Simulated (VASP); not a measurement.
# TiO2 (I4_1/amd) in VASP: further runs

Runs on TiO2. Level: PBE. Tasks: single point.

Everything below comes from runs of VASP 6.6.1. Logs are shortened: lines on timing, memory, paths and dates and some standing lists are left out, and cuts for length are marked.

## Step 1: The cell of the first run

Symmetry: I4_1/amd, No. 141, tetragonal system. The conventional cell has a = 3.784 Å, b = 3.784 Å, c = 9.515 Å, α = 90.00°, β = 90.00°, γ = 90.00°. Within 2.6 Å of Ti (site symmetry -4m2) lie 6 O at 1.93 to 1.99 Å. O (site symmetry 2mm) has 3 Ti at 1.93 to 1.99 Å and 2 O at 2.47 Å within 2.6 Å.

## Step 2: Single point, PBE

The input, INCAR:

```
ALGO = Normal
EDIFF = 1E-6
ENCUT = 600
GGA = PE
GGA_COMPAT = F
ISIF = 2
ISMEAR = 0
LASPH = T
LCHARG = F
LREAL = F
LWAVE = F
NBANDS = 33
NELM = 120
PREC = Accurate
SIGMA = 0.02
```

The input, KPOINTS:

```
k-points
0
Gamma
  10 10 10
```

The input, POSCAR:

```
TiO2
1.0
   -1.8921000000      1.8921000000      4.7573000000
    1.8921000000     -1.8921000000      4.7573000000
    1.8921000000      1.8921000000     -4.7573000000
Ti O
2 4
Direct
    0.0000000000      0.0000000000      0.0000000000
    0.7500000000      0.2500000000      0.5000000000
    0.2087868080      0.2087868080      0.0000000000
    0.9587868080      0.4587868080      0.5000000000
    0.5412131920      0.0412131920      0.5000000000
    0.7912131920      0.7912131920      0.0000000000
```

Potentials or basis: VASP PAW PBE potentials, release 64 (Ti_sv, O).

Started as:

```sh
$ cat potpaw_PBE.64/Ti_sv/POTCAR potpaw_PBE.64/O/POTCAR > POTCAR
$ mpirun -np 1 vasp_std > vasp.out
```

OUTCAR:

```text
EDIFF = 1E-6
   ENCUT = 600
   GGA = PE
   ISIF = 2
   ISMEAR = 0
   LASPH = T
   LREAL = F
   NELM = 120
   PREC = Accurate

 ion  position               nearest neighbor table
   1  0.000  0.000  0.000-   5 1.93   4 1.93   5 1.93   4 1.93   3 1.99   6 1.99
   2  0.750  0.250  0.500-   6 1.93   3 1.93   6 1.93   3 1.93   4 1.99   5 1.99
   3  0.209  0.209  0.000-   2 1.93   2 1.93   1 1.99
   4  0.959  0.459  0.500-   1 1.93   1 1.93   2 1.99
   5  0.541  0.041  0.500-   1 1.93   1 1.93   2 1.99
   6  0.791  0.791  0.000-   2 1.93   2 1.93   1 1.99

  LATTYP: Found a body centered tetragonal cell.
 ALAT       =     3.7842000000
 C/A-ratio  =     2.5142962846

  Lattice vectors:

 A1 = (  -1.8921000000,   1.8921000000,   4.7573000000)
 A2 = (   1.8921000000,  -1.8921000000,   4.7573000000)
 A3 = (   1.8921000000,   1.8921000000,  -4.7573000000)

Analysis of symmetry for initial positions (statically):
=====================================================================
 Subroutine PRICEL returns:
 Original cell was already a primitive cell.

 Routine SETGRP: Setting up the symmetry group for a
 body centered tetragonal supercell.

 Subroutine GETGRP returns: Found 16 space group operations
 (whereof  8 operations were pure point group operations)
 out of a pool of 16 trial point group operations.

The static configuration has the point symmetry D_2d.
 The point group associated with its full space group is D_4h.

Analysis of symmetry for dynamics (positions and initial velocities):
=====================================================================
 Subroutine PRICEL returns:
 Original cell was already a primitive cell.

 Routine SETGRP: Setting up the symmetry group for a
 body centered tetragonal supercell.

 Subroutine GETGRP returns: Found 16 space group operations
 (whereof  8 operations were pure point group operations)
 out of a pool of 16 trial point group operations.

The dynamic configuration has the point symmetry D_2d.
 The point group associated with its full space group is D_4h.

 Subroutine INISYM returns: Found 16 space group operations
 (whereof  8 operations are pure point group operations),
 and found     1 'primitive' translations

----------------------------------------------------------------------------------------

                                     Primitive cell

  volume of cell :      68.1253

  direct lattice vectors                    reciprocal lattice vectors
    -1.892100000  1.892100000  4.757300000     0.000000000  0.264256646  0.105101633
     1.892100000 -1.892100000  4.757300000     0.264256646  0.000000000  0.105101633
     1.892100000  1.892100000 -4.757300000     0.264256646  0.264256646  0.000000000

  length of vectors
     5.458203744  5.458203744  5.458203744     0.284390450  0.284390450  0.373715333

  position of ions in fractional coordinates (direct lattice)
     0.000000000  0.000000000  0.000000000
     0.750000000  0.250000000  0.500000000
     0.208786808  0.208786808  0.000000000
     0.958786808  0.458786808  0.500000000
     0.541213192  0.041213192  0.500000000
     0.791213192  0.791213192  0.000000000

  ion indices of the primitive-cell ions
   primitive index   ion index
                 1           1
                 2           2
                 3           3
                 4           4
                 5           5
                 6           6

----------------------------------------------------------------------------------------

 KPOINTS: k-points

Automatic generation of k-mesh.
 Grid dimensions read from file:
 generate k-points for:   10   10   10

 Generating k-lattice:

  Cartesian coordinates                     Fractional coordinates (reciprocal lattice)
     0.000000000  0.026425665  0.010510163     0.100000000  0.000000000  0.000000000
     0.026425665  0.000000000  0.010510163     0.000000000  0.100000000  0.000000000
     0.026425665  0.026425665  0.000000000     0.000000000  0.000000000  0.100000000

  Length of vectors
     0.028439045  0.028439045  0.037371533

  Shift w.r.t. Gamma in fractional coordinates (k-lattice)
     0.000000000  0.000000000  0.000000000

 Subroutine IBZKPT returns following result:
 ===========================================

 Found    102 irreducible k-points:

 Following reciprocal coordinates:
            Coordinates               Weight
  0.000000  0.000000  0.000000      1.000000
  0.100000 -0.000000  0.000000      8.000000
  0.200000 -0.000000  0.000000      8.000000
  0.300000 -0.000000  0.000000      8.000000
  0.400000  0.000000  0.000000      8.000000
  0.500000  0.000000  0.000000      4.000000
[... 16 lines left out ...]
  0.300000  0.300000  0.000000      8.000000
  0.400000  0.300000  0.000000     16.000000
 [... further k-points ...]
   k-points           NKPTS =    102   k-points in BZ     NKDIM =    102   number of bands    NBANDS=     33
   number of dos      NEDOS =    301   number of ions     NIONS =      6
   total plane-waves  NPLWV = 110592
   dimension x,y,z NGX =    48 NGY =   48 NGZ =   48
   dimension x,y,z NGXF=    96 NGYF=   96 NGZF=   96
   ions per type =               2   4
   NGX,Y,Z   is equivalent  to a cutoff of  14.62, 14.62, 14.62 a.u.
   NGXF,Y,Z  is equivalent  to a cutoff of  29.24, 29.24, 29.24 a.u.
 SYSTEM =  unknown system
   PREC   = accura    normal or accurate (medium, high low for compatibility)
   ISTART =      0    job   : 0-new  1-cont  2-samecut
   ICHARG =      2    charge: 1-file 2-atom 10-const
   ISPIN  =      1    spin polarized calculation?
   LNONCOLLINEAR =      F non collinear calculations
   LSORBIT =      F    spin-orbit coupling
   LASPH  =      T    aspherical Exc in radial PAW
   ENCUT  =  600.0 eV  44.10 Ry    6.64 a.u.  10.90 10.90 10.90*2*pi/ulx,y,z
   NELM   =    120;   NELMIN=  2; NELMDL= -5     # of ELM steps
   EDIFF  = 0.1E-05   stopping-criterion for ELM
   LREAL  =      F    real-space projection
   EDIFFG = 0.1E-04   stopping-criterion for IOM
   NSW    =      0    number of steps for IOM
   IBRION =     -1    ionic relax: 0-MD 1-quasi-New 2-CG
   NFREE  =      0    steps in history (QN), initial steepest desc. (CG)
   ISIF   =      2    stress and relaxation
   ISYM   =      2    0-nonsym 1-usesym 2-fastsym
   POTIM  = 0.5000    time-step for ionic-motion
   TEBEG  =    0.0;   TEEND  =   0.0 temperature during run
   PSTRESS=    0.0 pullay stress
   NELECT =      48.0000    total number of electrons
   NUPDOWN=      -1.0000    fix difference up-down
   EMIN   =  10.00;   EMAX   =-10.00  energy-range for DOS
   EFERMI =   0.00;   METHOD = LEGACY
   ISMEAR =     0;   SIGMA  =   0.02  broadening in eV -4-tet -1-fermi 0-gaus
   EFERMI_NEDOS =   21; number of points for ismear=-14 and -15
   IALGO  =     38    algorithm
   IMIX   =      4    mixing-type and parameters
     AMIX     =   0.40;   BMIX     =  1.00
     AMIX_MAG =   1.60;   BMIX_MAG =  1.00
  volume/ion in A,a.u.               =      11.35        76.62
  Fermi-wavevector in a.u.,A,eV,Ry     =   1.456752  2.752862 28.873289  2.122127
  Thomas-Fermi vector in A             =   2.573634
   LORBIT       =      0    0 simple, 1 ext, 2 COOP (PROOUT), +10 PAW based schemes
   GGA     = PE    functional components
   LHFCALC =     F    Hartree Fock is set to
   AEXX    =    0.0000 exact exchange contribution
   IVDW    =     0    specifies the selected vdW correction
   LEPSILON=     F    determine dielectric tensor
   LRPA    =     F    only Hartree local field effects (RPA)
 non-spin polarized calculation
 Gauss-broadening in eV      SIGMA  =   0.02
  energy-cutoff  :      600.00
  volume of cell :       68.13
 maximum number of plane-waves:      2300
 NGX is ok and might be reduce to    48

 number of electron      47.9999997 magnetization

 Free energy of the ion-electron system (eV)
  ---------------------------------------------------
  ext. energy  EPLUGINS =         0.00000000
  ---------------------------------------------------
  free energy    TOTEN  =       -53.83659561 eV

  energy without entropy =      -53.83659561  energy(sigma->0) =      -53.83659561

 E-fermi :   3.6250     XC(G=0): -10.7402

 val. band max:        3.4067207310   @ k =  -0.4000   0.4000   0.0000
 cond. band min:       5.4977519375   @ k =   0.0000   0.0000   0.0000
 fundamental gap:      2.0910312065
 Fermi energy:         3.6250199936

 k-point     1 :       0.0000    0.0000    0.0000
  band No.  band energies     occupation
      1     -53.0026      2.00000
      2     -52.9422      2.00000
      3     -29.4652      2.00000
      4     -29.2280      2.00000
      5     -29.2280      2.00000
      6     -29.1565      2.00000
[... 25 lines left out ...]
     32       8.6897      0.00000
     33       8.6939      0.00000

 k-point     2 :       0.1000   -0.0000    0.0000
  band No.  band energies     occupation
      1     -53.0012      2.00000
      2     -52.9431      2.00000
      3     -29.4624      2.00000
      4     -29.2410      2.00000
      5     -29.2289      2.00000
      6     -29.1618      2.00000
[... 25 lines left out ...]
     32       8.7434      0.00000
     33       8.9977      0.00000

 k-point     3 :       0.2000   -0.0000    0.0000
  band No.  band energies     occupation
      1     -52.9976      2.00000
      2     -52.9457      2.00000
      3     -29.4555      2.00000
      4     -29.2737      2.00000
      5     -29.2313      2.00000
      6     -29.1742      2.00000
[... 25 lines left out ...]
     32       9.0716      0.00000
     33       9.4515      0.00000

 k-point     4 :       0.3000   -0.0000    0.0000
  band No.  band energies     occupation
      1     -52.9924      2.00000
      2     -52.9494      2.00000
      3     -29.4471      2.00000
      4     -29.3131      2.00000
      5     -29.2339      2.00000
      6     -29.1860      2.00000
[... 673 lines left out ...]
     32       9.8664      0.00000
     33      10.0841      0.00000

 k-point    23 :       0.3000    0.3000    0.0000
  band No.  band energies     occupation
      1     -52.9799      2.00000
      2     -52.9591      2.00000
      3     -29.4212      2.00000
      4     -29.3650      2.00000
      5     -29.2727      2.00000
      6     -29.2257      2.00000
[... 25 lines left out ...]
     32       9.8909      0.00000
     33      10.6812      0.00000

 k-point    24 :       0.4000    0.3000    0.0000
  band No.  band energies     occupation
      1     -52.9761      2.00000
      2     -52.9617      2.00000
      3     -29.4246      2.00000
      4     -29.3863      2.00000
      5     -29.2745      2.00000
      6     -29.2418      2.00000
[... 25 lines left out ...]
     32       9.9012      0.00000
     33      10.8089      0.00000

 [... further k-points ...]

------------------------ aborting loop because EDIFF is reached ----------------------------------------

  FORCE on cell =-STRESS in cart. coord.  units (eV):
  Direction    XX          YY          ZZ          XY          YZ          ZX
  --------------------------------------------------------------------------------------
  -------------------------------------------------------------------------------------
  Total        2.2282320      2.2282320      2.3027374      0.0000000     -0.0000000      0.0000000
  in kB       52.4037397     52.4037397     54.1559654      0.0000000     -0.0000000      0.0000000
  external PRESSURE =      52.9878150 kB  Pullay stress =       0.0000000 kB

 VOLUME and BASIS-vectors are now :
 -----------------------------------------------------------------------------
  energy-cutoff  :      600.00
  volume of cell :       68.13
      direct lattice vectors                 reciprocal lattice vectors
    -1.892100000  1.892100000  4.757300000     0.000000000  0.264256646  0.105101633
     1.892100000 -1.892100000  4.757300000     0.264256646  0.000000000  0.105101633
     1.892100000  1.892100000 -4.757300000     0.264256646  0.264256646  0.000000000

 POSITION                                       TOTAL-FORCE (eV/Angst)
 -----------------------------------------------------------------------------------
      0.00000      0.00000      0.00000        -0.000000     -0.000000      0.000000
      0.00000      1.89210      2.37865        -0.000000     -0.000000      0.000000
      0.00000      0.00000      1.98652        -0.000000      0.000000      0.021385
      0.00000      1.89210      4.36517         0.000000     -0.000000      0.021385
      0.00000      1.89210      0.39213         0.000000     -0.000000     -0.021385
      0.00000      0.00000      7.52808        -0.000000      0.000000     -0.021385
 -----------------------------------------------------------------------------------
    total drift:                                0.000000     -0.000000      0.000000

  FREE ENERGIE OF THE ION-ELECTRON SYSTEM (eV)
  ---------------------------------------------------
  free  energy   TOTEN  =       -53.8365956089 eV

  energy  without entropy=      -53.8365956089  energy(sigma->0) =      -53.83659561
```

It took 15 min on 1 thread of Oxide Virtual Turin-like, shared host; peak memory 0.43 GiB.

Results:

```
Free energy            : -53.8366 eV
Pressure               : 5.3 GPa
Largest force          : 0.021 eV/Å
Band gap on the k mesh : 2.09 eV (least direct gap 2.44 eV)
```

Forces in eV/Å, atoms in the order of the input:
```
Ti   0.000  0.000  0.000
Ti   0.000  0.000  0.000
O    0.000  0.000  0.021
O    0.000  0.000  0.021
O    0.000  0.000 -0.021
O    0.000  0.000 -0.021
```

Stress tensor (GPa, compression positive):
```
5.24 0.00 0.00
0.00 5.24 0.00
0.00 0.00 5.42
```

Caveat: the cell stands under pressure.

## Step 3: Single point, PBE

The input, INCAR:

```
SYSTEM = TiO2
ALGO = Normal
EDIFF = 1E-6
ENCUT = 600
GGA = PE
GGA_COMPAT = .False.
ISIF = 2
ISMEAR = 0
LASPH = .True.
LCHARG = .True.
LELF = .True.
LREAL = .False.
LVHAR = .True.
LWAVE = .False.
NBANDS = 33
NELM = 120
PREC = Accurate
SIGMA = 0.02
```

The input, KPOINTS:

```
k-points
0
Gamma
  10 10 10
  0 0 0
```

POSCAR is that of step 2.

Potentials or basis: VASP PAW PBE potentials, release 64 (Ti_sv, O).

Started as:

```sh
$ cat potpaw_PBE.64/Ti_sv/POTCAR potpaw_PBE.64/O/POTCAR > POTCAR
$ mpirun -np 1 vasp_std > vasp.out
```

It took 17 min on 1 thread of Oxide Virtual Turin-like, shared host; peak memory 0.42 GiB.

It converged, with:

- Free energy: -53.8366 eV
- Pressure: 5.3 GPa
- Largest force: 0.021 eV/Å
- Band gap on the k mesh: 2.09 eV (least direct gap 2.44 eV)

Forces on the atoms (eV/Å):
```
Ti   0.000  0.000  0.000
Ti   0.000  0.000  0.000
O    0.000  0.000  0.021
O    0.000  0.000  0.021
O    0.000  0.000 -0.021
O    0.000  0.000 -0.021
```

Stress tensor (GPa, compression positive):
```
5.24 0.00 0.00
0.00 5.24 0.00
0.00 0.00 5.42
```

Levels at points of the mesh, in eV from the valence-band top:
| k point | band 22 | band 23 | band 24 | band 25 | band 26 | band 27 |
| --- | --- | --- | --- | --- | --- | --- |
| (0.00, 0.00, 0.00) | -0.77 | -0.48 | -0.48 | 2.09 | 2.83 | 3.94 |
| (0.50, 0.00, 0.00) | -0.96 | -0.86 | -0.65 | 3.22 | 3.52 | 3.54 |
| (0.50, 0.50, 0.00) | -2.09 | -0.03 | -0.03 | 3.33 | 3.33 | 3.81 |
| (0.50, 0.50, 0.50) | -1.28 | -0.13 | -0.13 | 2.45 | 2.45 | 3.74 |

Caveat: the cell stands under pressure.
